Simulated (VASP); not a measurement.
Runs of VASP 6.6.1 on TePt. The structure is that of space group P-6m2 (No. 187), or close to it. The cells are those of the table. 

```tsv
level	cell	cutoff (eV)	share of exact exchange	screening parameter	gap on the mesh (eV)	pressure (GPa)
HF	a = 3.955, b = 3.955, c = 3.860 Å, angles 90.0, 90.0, 120.0°, 2 atoms	400	1	-	none	-14.6
r2SCANh	a = 3.955, b = 3.955, c = 3.860 Å, angles 90.0, 90.0, 120.0°, 2 atoms	440	0.1	-	none	(b)
r2SCAN0	a = 3.955, b = 3.955, c = 3.860 Å, angles 90.0, 90.0, 120.0°, 2 atoms	440	0.25	-	none	-16.3
PBEsol-based screened hybrid with 25 % exact exchange	a = 3.798, b = 3.798, c = 3.414 Å, angles 90.0, 90.0, 120.0°, 2 atoms	400	0.25	0.207 1/Å	none	(a)
r2SCAN50	a = 3.955, b = 3.955, c = 3.860 Å, angles 90.0, 90.0, 120.0°, 2 atoms	440	0.5	-	none	-18.9
HF	a = 3.993, b = 3.993, c = 3.424 Å, angles 90.0, 90.0, 120.0°, 2 atoms	400	1	-	none	-7.5
```

Alike in all rows: task single point; potentials or basis VASP PAW PBE potentials, release 64 (Pt, Te); no spin polarisation; k mesh 4 × 4 × 4; smearing fermi-dirac 0.05 eV.

Estimate the missing entries.

(a) -0.6; (b) -14.7.

Caveats: all runs use coarse meshes; the PAW data sets were made with another functional, which shifts forces and pressure a little; spin-orbit coupling is left out, which moves the levels of the heavy elements.

A k mesh can miss the band edges, and the runs leave out spin-orbit coupling on Pt, Te.

A gap of «none» marks levels without a gap at the run's occupations.

Time and hardware: 6 timed runs behind this (inputs of 2 atoms) needed 4.2 to 10 min of wall time each (median 8.4 min), on one MPI rank of Intel Xeon Platinum 8375C (Ice Lake). Of these: r2SCANh single point, 7.6 min; r2SCAN0 single point, 8.1 min; r2SCAN50 single point, 8.6 min; HF single point (2 runs), 8.8 to 10 min each. The times give a sense of scale, and aren't a controlled comparison. The hosts were shared, so the times are rough.
